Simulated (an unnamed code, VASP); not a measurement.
**Two plane-wave programs on Te2Mo**

```
CELL_PARAMETERS angstrom
3.56295 0.00000 0.00000
-1.78148 3.08561 0.00000
0.00000 0.00000 14.73244
ATOMIC_POSITIONS crystal
Te 0.33333 0.66667 0.63006
Te 0.66667 0.33333 0.13006
Te 0.66667 0.33333 0.36994
Te 0.33333 0.66667 0.86994
Mo 0.33333 0.66667 0.25000
Mo 0.66667 0.33333 0.75000
```

Change from the starting cell: strained cell.

Alike in both runs: functional LDA; k mesh 9 × 9 × 2; occupations gaussian, width 0.02 eV; no spin polarisation.

The unnamed code relaxed the structure, and its values are those at the end. VASP's run is a single point on that final structure, the one shown.

```csv
,VASP,unnamed code
version,VASP 6.6.1,unnamed code
potentials or method,"VASP PAW LDA potentials, release 64 (Te, Mo_sv), cutoff 500 eV","scalar-relativistic, plane waves, PAW"
valence electrons in the cell,52,92
```

The unnamed code gave:

| Property | Result |
| --- | --- |
| gap on the k mesh at the Fermi level (eV) | 0.86 |
| least direct gap on the mesh (eV) | 0.96 |
| pressure (GPa) | -3.3 |
| rms of the force components (eV/Å) | 0.001 |

**Question.** Which values does VASP return?

**Answer.** gap on the k mesh at the Fermi level (eV): 0.85; least direct gap on the mesh (eV): 0.96; pressure (GPa): -3.0; rms of the force components (eV/Å): 0.027.

LDA's correlation is that of Perdew and Zunger in VASP and of Perdew and Wang (1992) in the unnamed code. VASP's potentials hold 52 valence electrons a cell and the unnamed code's 92, so a difference there can come from the potentials and not from the codes. The unnamed code's warnings: stress scf threshold loose.

Neither program's run includes spin-orbit coupling.

Time and hardware:

|  | unnamed code | VASP |
| --- | --- | --- |
| wall time | 13 s | not given |
| run on | 4 threads | 1 core |
| processor | Intel Xeon Platinum 8259CL (Skylake/Cascade Lake) | AMD EPYC 9R45 (Zen 5) |
| launch command | `dft run input.yaml --threads 4 --pin off --max-ram 12288MiB --backend cpu --events-out ev --progress --plain --runs-dir out` | `mpirun -np 1 vasp_std > vasp.out` |

Each run was timed once on a shared host, so it is rough. The unnamed code's time covers its whole relaxation, of 5 steps. The unnamed code was a development build.
